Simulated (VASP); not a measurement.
The system is CoW3.

```xyz
4
Lattice="0.0000 3.1064 3.1064 3.1064 0.0000 3.1064 3.1064 3.1064 0.0000" Properties=species:S:1:pos:R:3 pbc="T T T"
W     1.5532    1.5532    1.5532
W     4.6596    4.6596    4.6596
W     3.1064    3.1064    3.1064
Co    0.0000    0.0000    0.0000
```

Base run:

| Quantity | Value |
| --- | --- |
| Program | VASP 6.6.1 |
| Functional | r2SCAN |
| Potentials or basis | VASP PAW PBE potentials, release 64 (W_sv, Co) |
| Cutoff | 520 eV |
| k mesh | 12 × 12 × 12 |
| Occupations | gaussian, width 0.1 eV |
| Spin | no spin polarisation |

Its results: band gap on the k mesh zero (an odd number of electrons rules out a gap without spin polarisation); pressure -6.2 GPa.

Q: The run is repeated on the same cell with these changes: functional from r2SCAN to PBE; further incar settings from ALGO = Normal; EDIFF = 1e-07; NBANDS = 34 to ALGO = Fast; EDIFF = 1e-06; NBANDS = 34. What comes out?

A: Band gap on the k mesh zero (an odd number of electrons rules out a gap without spin polarisation); pressure -1.5 GPa.

Caveats: spin-orbit coupling is left out, which moves the levels of the heavy elements; the run has no spin polarisation; the cell stands under tension (at least some runs); the PAW data sets were made with another functional, which shifts forces and pressure a little (at least some runs).

Wall times with 4 atoms in the input: PBE single point, 2.9 min; r2SCAN single point, 10 min. They ran on one MPI rank of AMD EPYC 9R45 (Zen 5). Launch command: `mpirun -np 1 vasp_std > vasp.out`. The times give a sense of scale, and aren't a controlled comparison. The hosts were shared, so the times are rough.
